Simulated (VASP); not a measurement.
Here is a VASP 6.6.1 calculation.

INCAR

```
PREC = Accurate ; ENCUT = 500
EDIFF = 1E-6 ; ISMEAR = -1
SIGMA = 0.05 ; LREAL = F
LASPH = T ; NELM = 120
ALGO = Normal ; ISIF = 2
LWAVE = F ; LCHARG = F
GGA = PS ; NBANDS = 11
GGA_COMPAT = F
```

File KPOINTS:

```
Automatic mesh
0
Gamma
  18 18 18
```

The input POSCAR:

```
Pd
1.0
    0.0000000000      1.9376624293      1.9376624293
    1.9376624293      0.0000000000      1.9376624293
    1.9376624293      1.9376624293      0.0000000000
Pd
1
Direct
    0.0000000000      0.0000000000      0.0000000000
```

Potentials or basis: VASP PAW PBE potentials, release 64 (Pd).

Command:

```sh
$ cat potpaw_PBE.64/Pd/POTCAR > POTCAR
$ mpirun -np 1 vasp_std > vasp.out
```

What does it give for the pressure?

-0.3 GPa.

What does it give for the band gap on the k mesh?

Zero (bands 5 and 6 overlap by 1.62 eV).

Caveat: the PAW data sets were made with another functional, which shifts forces and pressure a little.

Cost: a run of the PBEsol single point behind this took 13 s (wall time) on one MPI rank of Intel Xeon 8481C. The host was shared with other jobs, which can slow a run.
